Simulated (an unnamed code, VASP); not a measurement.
TiSe in VASP and in the unnamed code

Contents of INCAR:

```
  PREC = Accurate
  ENCUT = 500
  EDIFF = 1E-6
  ISMEAR = 0
  SIGMA = 0.05
  LREAL = False
  LASPH = True
  NELM = 200
  ALGO = Normal
  ISIF = 2
  LWAVE = False
  LCHARG = False
  ISPIN = 2
  MAGMOM = 1.92 -0.04
  LORBIT = 11
  LMAXMIX = 4
  LDAU = True
  LDAUTYPE = 2
  LDAUL = 2 -1
  LDAUU = 7 0
  LDAUJ = 0 0
  LDAUPRINT = 1
  GGA = PE
  NBANDS = 20
  GGA_COMPAT = False
```

File KPOINTS:

```
Automatic mesh
0
Gamma
  6 6 6
```

Contents of POSCAR:

```
TiSe
1.0
    3.4034008100      0.0000000000      0.0000000000
    0.0000000000      3.4034008100      0.0000000000
    0.0000000000      0.0000000000      3.4034008100
Ti Se
1 1
Direct
    0.0000000000      0.0000000000      0.0000000000
    0.5000000000      0.5000000000      0.5000000000
```

Input for the unnamed code:

```yaml
crystal:
  lattice:
    - [3.40340081, 0.0, 0.0]
    - [0.0, 3.40340081, 0.0]
    - [0.0, 0.0, 3.40340081]
  atoms:
    - { symbol: Ti, position: [0.0, 0.0, 0.0], spin: 2.0 }
    - { symbol: Se, position: [0.5, 0.5, 0.5] }
basis:
  ecutwfc: 420
  ecutrho_ratio: 4
kpoints:
  mp_grid: { grid: [6, 6, 6] }
hamiltonian:
  xc: pbe
  hubbard:
    sites:
      - { site: 0, l: d, u_eff: 7.0, starting_ns: [{ spin: up, occupation_matrix: s0up }, { spin: down, occupation_matrix: s0down }] }
    occupation_matrices:
      s0up:
        matrix:
          - [0.88344, -0.05789, -0.16464, 0.20333, 0.05423]
          - [-0.05789, 0.03201, 0.04177, -0.00824, 0.0781]
          - [-0.16464, 0.04177, 0.1676, -0.01837, 0.29874]
          - [0.20333, -0.00824, -0.01837, 0.07146, 0.06704]
          - [0.05423, 0.0781, 0.29874, 0.06704, 0.84549]
      s0down:
        matrix:
          - [0.02, 0.0, 0.0, 0.0, 0.0]
          - [0.0, 0.02, 0.0, 0.0, 0.0]
          - [0.0, 0.0, 0.02, 0.0, 0.0]
          - [0.0, 0.0, 0.0, 0.02, 0.0]
          - [0.0, 0.0, 0.0, 0.0, 0.02]
    ns_hold: { iters: 12 }
scf:
  occupations: { method: gaussian, width: 0.05 }
  lower_state_search: "off"
  max_iter: 150
output:
  forces: true
  stress: true
  eigenvalues: true
  populations: true
  hubbard: { sites: [{ site: 0, l: d }] }
magnetization:
  spin_polarized: true
```

Alike in both runs: task single point; functional PBE; k mesh 6 × 6 × 6; occupations gaussian, width 0.05 eV; collinear spin; Hubbard terms Ti d U = 7.0 eV.

|  | VASP | unnamed code |
| --- | --- | --- |
| version | VASP 6.6.1 | unnamed code |
| potentials or method | VASP PAW PBE potentials, release 64 (Ti_sv, Se), cutoff 500 eV | scalar-relativistic, plane waves, PAW |
| valence electrons in the cell | 18 | 28 |

```tsv
	VASP	unnamed code	unnamed code less VASP
gap on the k mesh at the Fermi level (eV)	0.14	0.53	+0.386
least direct gap on the mesh (eV)	0.14	0.53	+0.386
pressure (GPa)	6.5	9.2	+2.74
net moment per atom (μB)	1.00	1.00	0.000
size of the moment on the site where the two differ most (μB)	1.72	1.75	+0.026
```

Site moments also hang on the region over which each program counts them. The programs project onto different local orbitals, so the same U acts differently, and such runs can settle in different states. VASP's potentials hold 18 valence electrons a cell and the unnamed code's 28, so a difference there can come from the potentials and not from the codes. The unnamed code's warnings: specified occupation not kept, symmetry narrowed by occupation matrices.

Time and hardware:

- unnamed code: 64 s of wall time on 2 threads of an Arm Neoverse V2, started by `dft run input.yaml --threads 2 --pin off --max-ram 3072MiB --backend cpu --events-out ev --progress --plain --runs-dir out`.

Each time is that of a single run on a shared host, so it is rough. A time includes anything else that the run computed. The unnamed code was a development build. These times show the scale of the cost.
